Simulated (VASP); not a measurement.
# K6La3InSn2N (an interface model) in VASP: a series of runs

The runs below take K6La3InSn2N (an interface model) through single point, with PBE.

All numbers are computed with VASP 6.6.1; they aren't measurements. Logs are shortened: lines on timing, memory, paths and dates and some standing lists are left out, and cuts for length are marked.

## Step 1: The cell of the first run

The cell holds layers of an interface, 13 atoms: a = 5.056 Å, b = 5.055 Å, c = 15.954 Å, α = 90.00°, β = 90.01°, γ = 90.03°.

## Step 2: Single point, PBE

INCAR reads:

```
SYSTEM = K6La3InSn2N
PREC = Accurate
ENCUT = 520
EDIFF = 1E-6
ISMEAR = -1
SIGMA = 0.1
LREAL = .False.
LASPH = .True.
NELM = 200
ALGO = Normal
ISIF = 2
LWAVE = .False.
LCHARG = .True.
GGA = PE
LELF = .True.
LVHAR = .True.
NBANDS = 78
GGA_COMPAT = .False.
LMAXMIX = 6
```

KPOINTS reads:

```
regular mesh
0
Gamma
  3 3 1
  0 0 0
```

POSCAR reads:

```
K6La3InSn2N
1.0
   -5.0562300000     -0.0011730000      0.0003900000
    0.0011730000      5.0545160000     -0.0000160000
    0.0012290000      0.0000490000    -15.9542660000
Sn K La N In
2 6 3 1 1
Direct
    0.0914770609      0.0246751736      0.7600616839
    0.1297912047      0.0258235132      0.4466168613
    0.5819634384      0.5196587659      0.7570680250
    0.6284985434      0.4946302317      0.4450683097
    0.6070066043      0.0090419717      0.9230239478
    0.6161525169      0.0019072645      0.6009791531
    0.1246645681      0.5253747817      0.9181973783
    0.1116945632      0.5235293394      0.6039882489
    0.1308874575      0.2395628750      0.1050301664
    0.5883685002      0.2140540030      0.2606804374
    0.6110178675      0.7355992821      0.1098567949
    0.5767267047      0.2052756456      0.1115362273
    0.1017837486      0.7661897801      0.2630613929
```

Potentials or basis: VASP PAW PBE potentials, release 64 (Sn_d, K_sv, La, N, In_d).

On the command line:

```
cat potpaw_PBE.64/Sn_d/POTCAR potpaw_PBE.64/K_sv/POTCAR potpaw_PBE.64/La/POTCAR potpaw_PBE.64/N/POTCAR potpaw_PBE.64/In_d/POTCAR > POTCAR
mpirun -np 1 vasp_std > vasp.out
```

OUTCAR:

```text
SYSTEM = K6La3InSn2N
   PREC = Accurate
   ENCUT = 520
   EDIFF = 1E-6
   ISMEAR = -1
   LREAL = .False.
   LASPH = .True.
   NELM = 200
   ISIF = 2
   GGA = PE

 ion  position               nearest neighbor table
   1  0.091  0.025  0.760-   6 3.50   3 3.52   8 3.55   8 3.55   3 3.56   7 3.57   5 3.57   7 3.58
                             3 3.59   3 3.63   6 3.67   5 3.68
   2  0.130  0.026  0.447-  13 3.21   4 3.46   4 3.47   6 3.48   8 3.56   8 3.57   6 3.58   4 3.68
                             4 3.69
   3  0.582  0.520  0.757-   8 3.41   7 3.46   6 3.49   1 3.52   1 3.56   1 3.59   6 3.62   8 3.63
                             5 3.63   1 3.63   5 3.70   7 3.76
   4  0.628  0.495  0.445-  10 3.27   2 3.46   2 3.47   6 3.52   8 3.52   6 3.57   8 3.64   2 3.68
                             2 3.69
   5  0.607  0.009  0.923-  11 3.29   7 3.45   1 3.57   7 3.57   7 3.58   3 3.63   1 3.68   7 3.70
                             3 3.70
   6  0.616  0.002  0.601-   2 3.48   8 3.48   3 3.49   1 3.50   8 3.51   4 3.52   4 3.57   2 3.58
                             3 3.62   8 3.64   8 3.67   1 3.67
   7  0.125  0.525  0.918-   9 3.31   5 3.45   3 3.46   1 3.57   5 3.57   1 3.58   5 3.58   5 3.70
                             3 3.76
   8  0.112  0.524  0.604-   3 3.41   6 3.48   6 3.51   4 3.52   1 3.55   1 3.55   2 3.56   2 3.57
                             3 3.63   6 3.64   4 3.64   6 3.67
   9  0.131  0.240  0.105-  12 2.26   7 3.31  10 3.40  13 3.48  11 3.49  11 3.52  11 3.63  11 3.66
                            13 3.67
  10  0.588  0.214  0.261-  12 2.38   4 3.27  13 3.34   9 3.40  11 3.41  13 3.45  11 3.57  13 3.72
                            13 3.81
  11  0.611  0.736  0.110-  12 2.38  12 2.69   5 3.29  10 3.41  13 3.49   9 3.49   9 3.52  13 3.55
                            10 3.57   9 3.63   9 3.66
  12  0.577  0.205  0.112-   9 2.26  11 2.38  10 2.38  11 2.69
  13  0.102  0.766  0.263-   2 3.21  10 3.34  10 3.45   9 3.48  11 3.49  11 3.55   9 3.67  10 3.72
                            10 3.81

  LATTYP: Found a base centered monoclinic cell.
 ALAT       =    67.3241632222
 B/A-ratio  =     0.1061686913
 C/A-ratio  =     0.2596816515
 COS(beta)  =    -0.9952911058

  Lattice vectors:

 A1 = (  10.1111750000,   5.0567640000,  31.9077360000)
 A2 = (   5.0561180000,  10.1101070000,  31.9081100000)
 A3 = (  -5.0561740000,  -5.0556400000, -15.9538600000)

Analysis of symmetry for initial positions (statically):
=====================================================================
 Subroutine PRICEL returns:
 Original cell was already a primitive cell.

 Routine SETGRP: Setting up the symmetry group for a
 base centered monoclinic supercell.

 Subroutine GETGRP returns: Found  1 space group operations
[... 136 lines left out ...]
   IALGO  =     38    algorithm
   IMIX   =      4    mixing-type and parameters
     AMIX     =   0.40;   BMIX     =  1.00
     AMIX_MAG =   1.60;   BMIX_MAG =  1.00
  volume/ion in A,a.u.               =      31.36       211.66
  Fermi-wavevector in a.u.,A,eV,Ry     =   1.126932  2.129592 17.279064  1.269975
  Thomas-Fermi vector in A             =   2.263616
   LORBIT       =      0    0 simple, 1 ext, 2 COOP (PROOUT), +10 PAW based schemes
   GGA     = PE    functional components
   LHFCALC =     F    Hartree Fock is set to
   AEXX    =    0.0000 exact exchange contribution
   IVDW    =     0    specifies the selected vdW correction
   LEPSILON=     F    determine dielectric tensor
   LRPA    =     F    only Hartree local field effects (RPA)
 non-spin polarized calculation
  energy-cutoff  :      520.00
  volume of cell :      407.74
 maximum number of plane-waves:     10988
 NGX is ok and might be reduce to    40
   NGX = 19   NGY = 19   NGZ = 59

 number of electron     133.0000006 magnetization

 Free energy of the ion-electron system (eV)
  ---------------------------------------------------
  ext. energy  EPLUGINS =         0.00000000
  ---------------------------------------------------
  free energy    TOTEN  =       -40.16141965 eV

  energy without entropy =      -39.77672544  energy(sigma->0) =      -39.96907255

 E-fermi :   4.5821     XC(G=0):  -8.7994

 val. band max:        4.5732664019   @ k =   0.3333   0.3333   0.0000
 cond. band min:       4.6079833295   @ k =   0.0000   0.3333  -0.0000
 fundamental gap:      0.0347169277
 Fermi energy:         4.5820565156

 k-point     1 :       0.0000    0.0000    0.0000
  band No.  band energies     occupation
      1     -28.3894      2.00000
      2     -28.1337      2.00000
      3     -27.9402      2.00000
      4     -27.1887      2.00000
      5     -27.1421      2.00000
      6     -27.0854      2.00000
[... 394 lines left out ...]
     77       6.2598      0.00000
     78       6.3528      0.00000

------------------------ aborting loop because EDIFF is reached ----------------------------------------

  FORCE on cell =-STRESS in cart. coord.  units (eV):
  Direction    XX          YY          ZZ          XY          YZ          ZX
  --------------------------------------------------------------------------------------
  -------------------------------------------------------------------------------------
  Total        9.4254274     10.8545081     11.6545721     -0.1254562      1.0719906      1.2363517
  in kB       37.0363716     42.6518163     45.7955959     -0.4929690      4.2122908      4.8581330
  external PRESSURE =      41.8279279 kB  Pullay stress =       0.0000000 kB

 VOLUME and BASIS-vectors are now :
 -----------------------------------------------------------------------------
  energy-cutoff  :      520.00
  volume of cell :      407.74
      direct lattice vectors                 reciprocal lattice vectors
    -5.056230000 -0.001173000  0.000390000    -0.197775825  0.000045898 -0.000015235
     0.001173000  5.054516000 -0.000016000    -0.000045898  0.197842890  0.000000604
     0.001229000  0.000049000-15.954266000    -0.000004835 -0.000000197 -0.062679161

 POSITION                                       TOTAL-FORCE (eV/Angst)
 -----------------------------------------------------------------------------------
     -0.46157      0.12465    -12.12619        -0.025521      0.003349     -0.201092
     -0.65567      0.13039     -7.12539         0.040288     -0.330173      1.038336
     -2.94100      2.62598    -12.07825        -0.191912     -0.032566     -0.220550
     -3.17671      2.49940     -7.10050        -0.050004      0.673172      0.363428
     -3.06802      0.04504    -14.72593        -0.048410      0.351236      0.160025
     -3.11467      0.00895     -9.58794         0.033908      0.096220     -0.019458
     -0.62859      2.65541    -14.64913         0.173252      0.180440      0.518285
     -0.56340      2.64609     -9.63615         0.020323     -0.085187      0.051627
     -0.66139      1.21073     -1.67563         1.282195     -0.022534     -0.077562
     -2.97436      1.08126     -4.15874        -0.370986      0.006256     -1.107380
     -3.08845      3.71739     -1.75246        -0.159474     -0.504041     -0.486254
     -2.91568      1.03690     -1.77926        -0.783917      0.095565     -0.201387
     -0.51342      3.87261     -4.19692         0.080259     -0.431737      0.181984
 -----------------------------------------------------------------------------------
    total drift:                               -0.000471      0.000921     -0.001056

  FREE ENERGIE OF THE ION-ELECTRON SYSTEM (eV)
  ---------------------------------------------------
  free  energy   TOTEN  =       -40.1614196481 eV

  energy  without entropy=      -39.7767254437  energy(sigma->0) =      -39.96907255
```

stdout:

```text
POSCAR found type information on POSCAR SnK LaN In
 POSCAR found :  5 types and      13 ions
 scaLAPACK will be used
 -----------------------------------------------------------------------------
|                                                                             |
|           W    W    AA    RRRRR   N    N  II  N    N   GGGG   !!!           |
|           W    W   A  A   R    R  NN   N  II  NN   N  G    G  !!!           |
|           W    W  A    A  R    R  N N  N  II  N N  N  G       !!!           |
[... 17 lines left out ...]
 -----------------------------------------------------------------------------

 LDA part: xc-table for (Slater+PW92), standard interpolation
 POSCAR, INCAR and KPOINTS ok, starting setup
 FFT: planning ... GRIDC
 FFT: planning ... GRID_SOFT
 FFT: planning ... GRID
 WAVECAR not read
 entering main loop
```

Wall time 7.4 min (1 thread of Intel Xeon 8259CL, shared host); peak memory 0.57 GiB.

What came out:

```
Free energy            : -40.1614 eV
Pressure               : 4.2 GPa
Largest force          : 1.285 eV/Å
Band gap on the k mesh : zero (an odd number of electrons rules out a gap without spin polarisation)
```

Forces on the atoms (eV/Å):
```
Sn  -0.026  0.003 -0.201
Sn   0.040 -0.330  1.038
K   -0.192 -0.033 -0.221
K   -0.050  0.673  0.363
K   -0.048  0.351  0.160
K    0.034  0.096 -0.019
K    0.173  0.180  0.518
K    0.020 -0.085  0.052
La   1.282 -0.023 -0.078
La  -0.371  0.006 -1.107
La  -0.159 -0.504 -0.486
N   -0.784  0.096 -0.201
In   0.080 -0.432  0.182
```

Levels at points of the mesh, in eV from the Fermi level:
```tsv
k point	band 64	band 65	band 66	band 67	band 68	band 69	band 70	band 71
(0.00, 0.00, 0.00)	-0.23	-0.21	-0.07	0.03	0.21	0.26	0.31	0.41
```

Caveat: the k points lie up to 0.41 Å⁻¹ apart, too coarse for converged energies and pressures of a metal; spin-orbit coupling is left out, which moves the levels of the heavy elements.

## Step 3: Single point, PBE

INCAR reads:

```
ALGO = Normal
EDIFF = 1E-6
ENCUT = 520
GGA = PE
GGA_COMPAT = F
ISIF = 2
ISMEAR = -1
LASPH = T
LCHARG = F
LMAXMIX = 6
LREAL = F
LWAVE = F
NBANDS = 78
NELM = 200
PREC = Accurate
SIGMA = 0.1
```

KPOINTS reads:

```
k-points
0
Gamma
  3 3 1
```

POSCAR reads:

```
K6La3InSn2N
1.0
   -5.0562300000     -0.0011730000      0.0003900000
    0.0011730000      5.0545160000     -0.0000160000
    0.0012290000      0.0000490000    -15.9542660000
Sn K La N In
2 6 3 1 1
Direct
    0.0926914371      0.0287957286      0.7603318566
    0.1316544662      0.0266394609      0.4459021756
    0.5797557730      0.5182452582      0.7572256106
    0.6298530358      0.4927516257      0.4457423337
    0.6094027463      0.0105468960      0.9260181257
    0.6139836128      0.9967337666      0.6006458402
    0.1219133979      0.5212340886      0.9176342056
    0.1078379916      0.5271258209      0.6040436221
    0.1278447006      0.2386629715      0.1051741923
    0.5886103298      0.2123344185      0.2596741938
    0.6117710065      0.7380966288      0.1099503281
    0.5816895863      0.1969954887      0.1116850946
    0.1029371386      0.7647992088      0.2634163119
```

Potentials or basis: VASP PAW PBE potentials, release 64 (Sn_d, K_sv, La, N, In_d).

On the command line:

```
cat potpaw_PBE.64/Sn_d/POTCAR potpaw_PBE.64/K_sv/POTCAR potpaw_PBE.64/La/POTCAR potpaw_PBE.64/N/POTCAR potpaw_PBE.64/In_d/POTCAR > POTCAR
mpirun -np 1 vasp_std > vasp.out
```

Run time: 7.8 min. Hardware: 1 thread of Intel Xeon 8259CL, shared host; peak memory 0.57 GiB.

Results (log left out):

* Free energy: -40.1529 eV
* Pressure: 4.2 GPa
* Largest force: 1.298 eV/Å
* Band gap on the k mesh: zero (an odd number of electrons rules out a gap without spin polarisation)

Forces in eV/Å, atoms in the order of the input:
```
Sn   0.013 -0.069 -0.194
Sn   0.063 -0.344  1.013
K   -0.212  0.007 -0.234
K   -0.046  0.661  0.405
K   -0.022  0.327  0.246
K    0.015  0.146 -0.035
K    0.150  0.239  0.509
K    0.004 -0.124  0.054
La   1.037  0.000 -0.108
La  -0.363  0.075 -1.244
La  -0.158 -0.829 -0.498
N   -0.572  0.346 -0.103
In   0.090 -0.434  0.190
```

Stress tensor (GPa, compression positive):
```
 3.52 -0.04  0.46
-0.04  4.46  0.40
 0.46  0.40  4.67
```

Levels at points of the mesh, in eV from the Fermi level:
```tsv
k point	band 64	band 65	band 66	band 67	band 68	band 69	band 70	band 71
(0.00, 0.00, 0.00)	-0.23	-0.21	-0.07	0.04	0.21	0.27	0.33	0.41
```

Caveat: the k points lie up to 0.41 Å⁻¹ apart, too coarse for converged energies and pressures of a metal; spin-orbit coupling is left out, which moves the levels of the heavy elements.

## Step 4: Single point, PBE

INCAR reads:

```
PREC     = Accurate       # precision mode
ENCUT    = 520            # plane-wave cutoff, eV
EDIFF    = 1E-6           # SCF threshold, eV
ISMEAR   = -1             # smearing method
SIGMA    = 0.1            # smearing width, eV
LREAL    = False          # projectors in reciprocal space
LASPH    = True           # aspherical terms in the spheres
NELM     = 200            # most SCF steps
ALGO     = Normal         # electronic algorithm
ISIF     = 2              # what is computed and relaxed
LWAVE    = False          # write WAVECAR
LCHARG   = False          # write CHGCAR
GGA      = PE             # functional
NBANDS   = 78             # bands
GGA_COMPAT= False        
LMAXMIX  = 6              # l up to which the mixer works
```

KPOINTS reads:

```
Automatic mesh
0
Gamma
  3 3 1
```

POSCAR reads:

```
K6La3InSn2N
1.0
   -5.0562300000     -0.0011730000      0.0003900000
    0.0011730000      5.0545160000     -0.0000160000
    0.0012290000      0.0000490000    -15.9542660000
Sn K La N In
2 6 3 1 1
Direct
    0.0937306358      0.0323175707      0.7605730679
    0.1332418036      0.0272851992      0.4452393816
    0.5779632895      0.5170366141      0.7573957419
    0.6310361530      0.4914542438      0.4462589655
    0.6114674875      0.0119929885      0.9285487832
    0.6121171102      0.9923675374      0.6003654350
    0.1194837777      0.5177969993      0.9170750515
    0.1045299137      0.5301510597      0.6040830888
    0.1250960623      0.2378917344      0.1053020541
    0.5888663085      0.2108704485      0.2588641987
    0.6124376113      0.7401280354      0.1100515065
    0.5867149516      0.1903410209      0.1118549593
    0.1039113588      0.7635369967      0.2637110544
```

On the command line:

```
cat potpaw_PBE.64/Sn_d/POTCAR potpaw_PBE.64/K_sv/POTCAR potpaw_PBE.64/La/POTCAR potpaw_PBE.64/N/POTCAR potpaw_PBE.64/In_d/POTCAR > POTCAR
mpirun -np 1 vasp_std > vasp.out
```

Run time: 7.8 min. Hardware: 1 thread of Intel Xeon 8259CL, shared host; peak memory 0.57 GiB.

The run converged. Its results:

```
Free energy            : -40.1233 eV
Pressure               : 4.3 GPa
Largest force          : 1.420 eV/Å
Band gap on the k mesh : zero (an odd number of electrons rules out a gap without spin polarisation)
```

Forces on the atoms (eV/Å):
```
Sn   0.045 -0.133 -0.182
Sn   0.084 -0.354  0.991
K   -0.229  0.042 -0.244
K   -0.042  0.648  0.438
K    0.000  0.305  0.327
K    0.000  0.189 -0.049
K    0.129  0.290  0.494
K   -0.010 -0.156  0.054
La   0.838  0.014 -0.133
La  -0.354  0.134 -1.368
La  -0.155 -1.148 -0.504
N   -0.403  0.602 -0.020
In   0.097 -0.433  0.198
```

Stress tensor (GPa, compression positive):
```
 3.40 -0.05  0.43
-0.05  4.67  0.37
 0.43  0.37  4.77
```

Levels at points of the mesh, in eV from the Fermi level:
```tsv
k point	band 64	band 65	band 66	band 67	band 68	band 69	band 70	band 71
(0.00, 0.00, 0.00)	-0.24	-0.19	-0.07	0.04	0.21	0.28	0.34	0.41
```

Caveat: the k points lie up to 0.41 Å⁻¹ apart, too coarse for converged energies and pressures of a metal; spin-orbit coupling is left out, which moves the levels of the heavy elements.

## Step 5: Summary

```csv
cell,gap on the mesh (eV),pressure (GPa),largest force (eV/Å)
"as given, atomic positions A",none,4.2,1.28
"as given, atomic positions B",none,4.2,1.30
"as given, atomic positions C",none,4.3,1.42
```

Alike in all rows: task single point; level PBE; potentials or basis VASP PAW PBE potentials, release 64 (Sn_d, K_sv, La, N, In_d); no spin polarisation; k mesh 3 × 3 × 1; cutoff (eV) 520; smearing fermi-dirac 0.1 eV.

Caveats: all runs use coarse meshes; spin-orbit coupling is left out, which moves the levels of the heavy elements.

Total energies depend on the potentials used, so only differences within one code and one set of settings carry meaning.

The gap in the log of VASP goes by the Fermi energy; the results here count the filled bands.